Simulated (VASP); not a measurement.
# ZrBPt (P1) in VASP: single point with r2SCAN

Aim: the single point of ZrBPt with r2SCAN.

Program: VASP 6.6.1. These are calculated values, not measurements. Logs are shortened: lines on timing, memory, paths and dates and some standing lists are left out, and cuts for length are marked.

### 1 The cell of the first run

The typed cell holds 12 atoms: a = 6.192 Å, b = 3.656 Å, c = 7.113 Å, α = 88.12°, β = 89.82°, γ = 89.26°.

### 2 Single point, r2SCAN

POSCAR reads:

```
ZrBPt
1.0
    6.1919006700      0.0396965200      0.0092288700
    0.0234785900      3.6549614300      0.0602412800
    0.0105469900      0.1164073700      7.1120324400
Pt Zr B
4 4 4
Direct
    0.1508220000      0.2500370000      0.0566260000
    0.3730810000      0.7813160000      0.5498060000
    0.6653860000      0.2636980000      0.4243780000
    0.8678300000      0.7589540000      0.9440600000
    0.0313030000      0.2251140000      0.6829430000
    0.4665540000      0.7222850000      0.1662730000
    0.5412400000      0.2896300000      0.8247610000
    0.9810380000      0.7022730000      0.3385980000
    0.2777350000      0.2482970000      0.3657420000
    0.2361880000      0.7372350000      0.8671840000
    0.7830960000      0.2662690000      0.1366900000
    0.7619570000      0.6964580000      0.6262760000
```

INCAR.step1 reads:

```
  ALGO = Normal
  EDIFF = 1E-4
  ENCUT = 520
  GGA = PE
  ISMEAR = -1
  LASPH = T
  LCHARG = F
  LREAL = F
  LWAVE = T
  NBANDS = 62
  NELM = 100
  PREC = Accurate
  SIGMA = 0.0386
```

INCAR.step2 reads:

```
  ALGO = Normal
  EDIFF = 1E-6
  ENCUT = 520
  ISIF = 2
  ISMEAR = -1
  ISTART = 1
  LASPH = T
  LCHARG = F
  LMIXTAU = T
  LREAL = F
  LWAVE = F
  METAGGA = R2SCAN
  NBANDS = 62
  NELM = 100
  PREC = Accurate
  SIGMA = 0.0386
```

KPOINTS reads:

```
Automatic mesh
0
Gamma
  3 5 3
  0 0 0.5
```

Potentials or basis: VASP PAW PBE potentials, release 64 (Pt, Zr_sv, B).

Launch:

```bash
$ cat potpaw_PBE.64/Pt/POTCAR potpaw_PBE.64/Zr_sv/POTCAR potpaw_PBE.64/B/POTCAR > POTCAR
$ cp INCAR.step1 INCAR
$ mpirun -np 1 vasp_std > vasp.out
$ cp INCAR.step2 INCAR
$ mpirun -np 1 vasp_std > vasp.out
```

OUTCAR:

```text
EDIFF = 1E-6
   ENCUT = 520
   ISIF = 2
   ISMEAR = -1
   ISTART = 1
   LASPH = T
   LREAL = F
   METAGGA = R2SCAN
   NELM = 100
   PREC = Accurate

 ion  position               nearest neighbor table
   1  0.151  0.250  0.057-  10 2.26   9 2.34  11 2.35  10 2.40   4 2.65   4 2.67   6 2.76   5 2.77
                             6 2.82   8 2.83   7 2.92   8 2.99
   2  0.373  0.781  0.550-   9 2.19  10 2.41   9 2.46  12 2.48   3 2.67   3 2.77   6 2.80   7 2.81
                             5 2.83   8 2.88   7 2.94   5 3.08
   3  0.665  0.264  0.424-  11 2.17  12 2.26   9 2.44  12 2.55   8 2.60   2 2.67   6 2.73   2 2.77
                             8 2.89   5 2.92   7 2.95   6 3.02
   4  0.868  0.759  0.944-  11 2.29  10 2.34  12 2.37  11 2.39   1 2.65   1 2.67   5 2.68   7 2.82
                             7 2.89   8 2.89   5 2.91   6 2.94
   5  0.031  0.225  0.683-  12 2.41  10 2.51  12 2.61  10 2.66   4 2.68   9 2.72   1 2.77   2 2.83
                             4 2.91   3 2.92   8 2.97   2 3.08   8 3.17   7 3.20   7 3.33
   6  0.467  0.722  0.166-   9 2.50  10 2.56  11 2.57   9 2.68   3 2.73   1 2.76   2 2.80  11 2.81
                             1 2.82   4 2.94   7 2.97   3 3.02   7 3.18   8 3.24   8 3.42
   7  0.541  0.290  0.825-  12 2.44  10 2.51  11 2.68  10 2.79   2 2.81   4 2.82   4 2.89   1 2.92
                             2 2.94  12 2.95   3 2.95   6 2.97   6 3.18   5 3.20   5 3.33
   8  0.981  0.702  0.339-  12 2.45   9 2.46  11 2.51   3 2.60   9 2.74  11 2.75   1 2.83   2 2.88
                             3 2.89   4 2.89   5 2.97   1 2.99   5 3.17   6 3.24   6 3.42
   9  0.278  0.248  0.366-   2 2.19   1 2.34   3 2.44   2 2.46   8 2.46   6 2.50   6 2.68   5 2.72
                             8 2.74
  10  0.236  0.737  0.867-   1 2.26   4 2.34   1 2.40   2 2.41   7 2.51   5 2.51   6 2.56   5 2.66
                             7 2.79
  11  0.783  0.266  0.137-   3 2.17   4 2.29   1 2.35   4 2.39   8 2.51   6 2.57   7 2.68   8 2.75
                             6 2.81
  12  0.762  0.696  0.626-   3 2.26   4 2.37   5 2.41   7 2.44   8 2.45   2 2.48   3 2.55   5 2.61
                             7 2.95

  LATTYP: Found a triclinic cell.
 ALAT       =     3.6555332458
 B/A-ratio  =     1.9458153916
 C/A-ratio  =     1.6938800383
 COS(alpha) =     0.0030779043
 COS(beta)  =     0.0128570742
 COS(gamma) =     0.0328496723

  Lattice vectors:

 A1 = (   0.0234785900,   3.6549614300,   0.0602412800)
 A2 = (   0.0105469900,   0.1164073700,   7.1120324400)
 A3 = (   6.1919006700,   0.0396965200,   0.0092288700)

Analysis of symmetry for initial positions (statically):
=====================================================================
 Subroutine PRICEL returns:
 Original cell was already a primitive cell.

 Routine SETGRP: Setting up the symmetry group for a
 triclinic supercell.

 Subroutine GETGRP returns: Found  1 space group operations
 (whereof  1 operations were pure point group operations)
 out of a pool of  2 trial point group operations.

The static configuration has the point symmetry C_1 .

Analysis of symmetry for dynamics (positions and initial velocities):
=====================================================================
 Subroutine PRICEL returns:
 Original cell was already a primitive cell.

 Routine SETGRP: Setting up the symmetry group for a
 triclinic supercell.

 Subroutine GETGRP returns: Found  1 space group operations
 (whereof  1 operations were pure point group operations)
 out of a pool of  2 trial point group operations.

The dynamic configuration has the point symmetry C_1 .

 Subroutine INISYM returns: Found  1 space group operations
 (whereof  1 operations are pure point group operations),
 and found     1 'primitive' translations

----------------------------------------------------------------------------------------

                                     Primitive cell

  volume of cell :     160.9032

  direct lattice vectors                    reciprocal lattice vectors
     6.191900670  0.039696520  0.009228870     0.161508258 -0.001033821 -0.000222592
     0.023478590  3.654961430  0.060241280    -0.001747937  0.273685717 -0.004477004
     0.010546990  0.116407370  7.112032440    -0.000194774 -0.002316868  0.140644993

  length of vectors
     6.192034794  3.655533246  7.112992854     0.161511721  0.273727913  0.140664210

  position of ions in fractional coordinates (direct lattice)
     0.150822000  0.250037000  0.056626000
     0.373081000  0.781316000  0.549806000
     0.665386000  0.263698000  0.424378000
[... 37 lines left out ...]
    -0.000349587  0.054737143 -0.000895401    -0.000000000  0.200000000  0.000000000
    -0.000064925 -0.000772289  0.046881664    -0.000000000 -0.000000000  0.333333333

  Length of vectors
     0.053837240  0.054745583  0.046888070

  Shift w.r.t. Gamma in fractional coordinates (k-lattice)
     0.000000000  0.000000000  0.500000000

 Subroutine IBZKPT returns following result:
 ===========================================

 Found     23 irreducible k-points:

 Following reciprocal coordinates:
            Coordinates               Weight
  0.000000  0.000000  0.166667      2.000000
  0.333333  0.000000  0.166667      2.000000
 -0.333333  0.000000  0.166667      2.000000
  0.000000  0.200000  0.166667      2.000000
  0.333333  0.200000  0.166667      2.000000
 -0.333333  0.200000  0.166667      2.000000
[... 15 lines left out ...]
  0.333333  0.400000  0.500000      2.000000
 -0.333333  0.400000  0.500000      2.000000
   k-points           NKPTS =     23   k-points in BZ     NKDIM =     23   number of bands    NBANDS=     62
   number of dos      NEDOS =    301   number of ions     NIONS =     12
   total plane-waves  NPLWV =  72576
   dimension x,y,z NGX =    48 NGY =   28 NGZ =   54
   dimension x,y,z NGXF=    96 NGYF=   56 NGZF=  108
   ions per type =               4   4   4
   NGX,Y,Z   is equivalent  to a cutoff of  12.89, 12.73, 12.62 a.u.
   NGXF,Y,Z  is equivalent  to a cutoff of  25.77, 25.47, 25.24 a.u.
 SYSTEM =  unknown system
   PREC   = accura    normal or accurate (medium, high low for compatibility)
   ISTART =      1    job   : 0-new  1-cont  2-samecut
   ICHARG =      0    charge: 1-file 2-atom 10-const
   ISPIN  =      1    spin polarized calculation?
   LNONCOLLINEAR =      F non collinear calculations
   LSORBIT =      F    spin-orbit coupling
   LASPH  =      T    aspherical Exc in radial PAW
   ENCUT  =  520.0 eV  38.22 Ry    6.18 a.u.  11.51  6.80 13.23*2*pi/ulx,y,z
   NELM   =    100;   NELMIN=  2; NELMDL=  0     # of ELM steps
   EDIFF  = 0.1E-05   stopping-criterion for ELM
   LREAL  =      F    real-space projection
   EDIFFG = 0.1E-04   stopping-criterion for IOM
   NSW    =      0    number of steps for IOM
   IBRION =     -1    ionic relax: 0-MD 1-quasi-New 2-CG
   NFREE  =      0    steps in history (QN), initial steepest desc. (CG)
   ISIF   =      2    stress and relaxation
   ISYM   =      2    0-nonsym 1-usesym 2-fastsym
   POTIM  = 0.5000    time-step for ionic-motion
   TEBEG  =    0.0;   TEEND  =   0.0 temperature during run
   PSTRESS=    0.0 pullay stress
   NELECT =     100.0000    total number of electrons
   NUPDOWN=      -1.0000    fix difference up-down
   EMIN   =  10.00;   EMAX   =-10.00  energy-range for DOS
   EFERMI =   0.00;   METHOD = LEGACY
   ISMEAR =    -1;   SIGMA  =   0.04  broadening in eV -4-tet -1-fermi 0-gaus
   EFERMI_NEDOS =   21; number of points for ismear=-14 and -15
   IALGO  =     38    algorithm
   IMIX   =      4    mixing-type and parameters
     AMIX     =   0.40;   BMIX     =  1.00
     AMIX_MAG =   1.60;   BMIX_MAG =  1.00
  volume/ion in A,a.u.               =      13.41        90.49
  Fermi-wavevector in a.u.,A,eV,Ry     =   1.397076  2.640090 26.556133  1.951821
  Thomas-Fermi vector in A             =   2.520368
   LORBIT       =      0    0 simple, 1 ext, 2 COOP (PROOUT), +10 PAW based schemes
   METAGGA = R2SCAN    functional components
   LHFCALC =     F    Hartree Fock is set to
   AEXX    =    0.0000 exact exchange contribution
   IVDW    =     0    specifies the selected vdW correction
   LEPSILON=     F    determine dielectric tensor
   LRPA    =     F    only Hartree local field effects (RPA)
 non-spin polarized calculation
  energy-cutoff  :      520.00
  volume of cell :      160.90
 maximum number of plane-waves:      4349
 NGX is ok and might be reduce to    48
   NGX = 23   NGY = 13   NGZ = 27

 number of electron     100.0000002 magnetization

 Free energy of the ion-electron system (eV)
  ---------------------------------------------------
  ext. energy  EPLUGINS =         0.00000000
  ---------------------------------------------------
  free energy    TOTEN  =      -334.90550781 eV

  energy without entropy =     -334.86551400  energy(sigma->0) =     -334.88551091

 E-fermi :  11.0863     XC(G=0): -13.7590

 val. band max:       11.0826235786   @ k =   0.3333   0.2000   0.1667
 cond. band min:      11.0986181096   @ k =   0.0000  -0.2000   0.1667
 fundamental gap:      0.0159945309
 Fermi energy:        11.0863080140

 k-point     1 :       0.0000    0.0000    0.1667
  band No.  band energies     occupation
      1     -39.2507      2.00000
      2     -39.1625      2.00000
      3     -39.1360      2.00000
      4     -39.0491      2.00000
      5     -16.9349      2.00000
      6     -16.9051      2.00000
[... 1484 lines left out ...]
     61      15.1409      0.00000
     62      15.3947      0.00000

------------------------ aborting loop because EDIFF is reached ----------------------------------------

  FORCE on cell =-STRESS in cart. coord.  units (eV):
  Direction    XX          YY          ZZ          XY          YZ          ZX
  --------------------------------------------------------------------------------------
  -------------------------------------------------------------------------------------
  Total       13.4372559     10.9903863     13.4583730     -0.0229691     -5.6543171     -0.1753009
  in kB      133.8001357    109.4356755    134.0104066     -0.2287123    -56.3022984     -1.7455413
  external PRESSURE =     125.7487393 kB  Pullay stress =       0.0000000 kB

 VOLUME and BASIS-vectors are now :
 -----------------------------------------------------------------------------
  energy-cutoff  :      520.00
  volume of cell :      160.90
      direct lattice vectors                 reciprocal lattice vectors
     6.191900670  0.039696520  0.009228870     0.161508258 -0.001033821 -0.000222592
     0.023478590  3.654961430  0.060241280    -0.001747937  0.273685717 -0.004477004
     0.010546990  0.116407370  7.112032440    -0.000194774 -0.002316868  0.140644993

 POSITION                                       TOTAL-FORCE (eV/Angst)
 -----------------------------------------------------------------------------------
      0.94034      0.92645      0.41918         1.333905     -0.749967      1.068987
      2.33422      2.93449      3.96075        -1.193191     -0.937276      1.147209
      4.13067      1.03962      3.04022        -0.317885     -1.158757      0.728989
      5.40129      2.91829      6.76791        -1.814567     -0.125665     -0.098641
      0.20631      0.90353      4.87096         0.815056      0.248750     -0.919634
      2.90757      2.67780      1.23036         0.976569      1.450765      0.396877
      3.36680      1.17608      5.88817        -0.390621     -1.501798     -0.687133
      6.09455      2.64514      2.45948         0.677159      2.306728     -1.525551
      1.72939      0.96112      2.61869         0.048943     -0.259014      0.379761
      1.48891      2.80489      6.21403         0.513476      0.353827      0.247815
      4.85655      1.02020      0.99541        -0.098672     -0.980923     -0.954481
      4.74092      2.64868      4.50308        -0.550173      1.353329      0.215801
 -----------------------------------------------------------------------------------
    total drift:                               -0.000068      0.000037      0.000353

  FREE ENERGIE OF THE ION-ELECTRON SYSTEM (eV)
  ---------------------------------------------------
  free  energy   TOTEN  =      -334.9055078127 eV

  energy  without entropy=     -334.8655140012  energy(sigma->0) =     -334.88551091
```

Run time: 11 min. Hardware: 1 thread of Intel Xeon Platinum 8259CL at 2.50GHz (Skylake/Cascade Lake), shared host; peak memory 0.39 GiB.

Results:

```
Free energy            : -334.9055 eV
Pressure               : 12.6 GPa
Largest force          : 2.847 eV/Å
Band gap on the k mesh : zero (bands 50 and 51 overlap by 0.62 eV)
```

Forces on the atoms (eV/Å):
```
Pt   1.334 -0.750  1.069
Pt  -1.193 -0.937  1.147
Pt  -0.318 -1.159  0.729
Pt  -1.815 -0.126 -0.099
Zr   0.815  0.249 -0.920
Zr   0.977  1.451  0.397
Zr  -0.391 -1.502 -0.687
Zr   0.677  2.307 -1.526
B    0.049 -0.259  0.380
B    0.513  0.354  0.248
B   -0.099 -0.981 -0.954
B   -0.550  1.353  0.216
```

Levels at points of the mesh, in eV from the Fermi level:
| k point | band 48 | band 49 | band 50 | band 51 | band 52 | band 53 |
| --- | --- | --- | --- | --- | --- | --- |
| (0.00, 0.00, 0.50) | -0.32 | -0.05 | 0.15 | 0.56 | 0.88 | 1.00 |

Caveat: the cell stands under pressure; the PAW data sets were made with another functional, which shifts forces and pressure a little; spin-orbit coupling is left out, which moves the levels of the heavy elements.
